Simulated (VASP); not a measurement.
A run of VASP 6.6.1:

INCAR

```
ALGO = Normal ; EDIFF = 1E-7
ENCUT = 520 ; GGA = PE
ISIF = 2 ; ISMEAR = 0
LASPH = T ; LCHARG = T
LELF = T ; LREAL = F
LVHAR = T ; LWAVE = F
NBANDS = 24 ; NELM = 60
PREC = Accurate ; SIGMA = 0.1
```

KPOINTS

```
k-points
0
Gamma
  4 4 4
```

The input POSCAR:

```
Sc2AsSe
1.0
    4.0914256900      0.0000000000      0.0000000000
    0.0000000000      4.0914256900      0.0000000000
    0.0000000000      0.0000000000      5.8665154200
Sc As Se
2 1 1
Direct
    0.0000000000      0.5000000000      0.2462099900
    0.5000000000      0.0000000000      0.7537900100
    0.5000000000      0.5000000000      0.5000000000
    0.0000000000      0.0000000000      0.0000000000
```

Potentials or basis: VASP PAW PBE potentials, release 64 (Sc_sv, As, Se).

Launch:

```bash
$ cat potpaw_PBE.64/Sc_sv/POTCAR potpaw_PBE.64/As/POTCAR potpaw_PBE.64/Se/POTCAR > POTCAR
$ mpirun -np 1 vasp_std > vasp.out
```

Hardware: 1 thread of Intel Xeon 8481C (shared host).

Problem. Estimate the wall time of this run.

Solution. It took 40 s on 1 thread of Intel Xeon 8481C, on a shared host, peak memory 0.22 GiB. Counts: scf iterations 15, k points 18.
